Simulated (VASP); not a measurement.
A run of VASP 6.6.1 is set up as follows.

INCAR

```
SYSTEM = ZnAu
ALGO = Normal ; EDIFF = 1E-6
ENCUT = 520 ; GGA = PE
ISIF = 2 ; ISMEAR = 0
LASPH = .True. ; LCHARG = .False.
LREAL = .False. ; LWAVE = .False.
NBANDS = 18 ; NELM = 60
PREC = Accurate ; SIGMA = 0.1
```

The input KPOINTS:

```
k-points
0
Gamma
  6 6 6
  0 0 0
```

POSCAR

```
ZnAu
1.0
    3.1500525100      0.0000000000      0.0000000000
    0.0000000000      3.1500525100      0.0000000000
    0.0000000000      0.0000000000      3.1500525100
Zn Au
1 1
Direct
    0.5000000000      0.5000000000      0.5000000000
    0.0000000000      0.0000000000      0.0000000000
```

Potentials or basis: VASP PAW PBE potentials, release 64 (Zn, Au).

The run is started by

```bash
$ cat potpaw_PBE.64/Zn/POTCAR potpaw_PBE.64/Au/POTCAR > POTCAR
$ mpirun -np 1 vasp_std > vasp.out
```

Problem. Predict the band gap on the k mesh.

Solution. Zero (an odd number of electrons rules out a gap without spin polarisation).

Problem. Estimate the pressure.

Solution. 4.7 GPa.

Caveat: the cell stands under pressure; spin-orbit coupling is left out, which moves the levels of the heavy elements.

The PBE single point behind this (2 atoms in its input) took 13 s (wall time) on one MPI rank of virtual AMD Turin. The host was shared with other jobs.
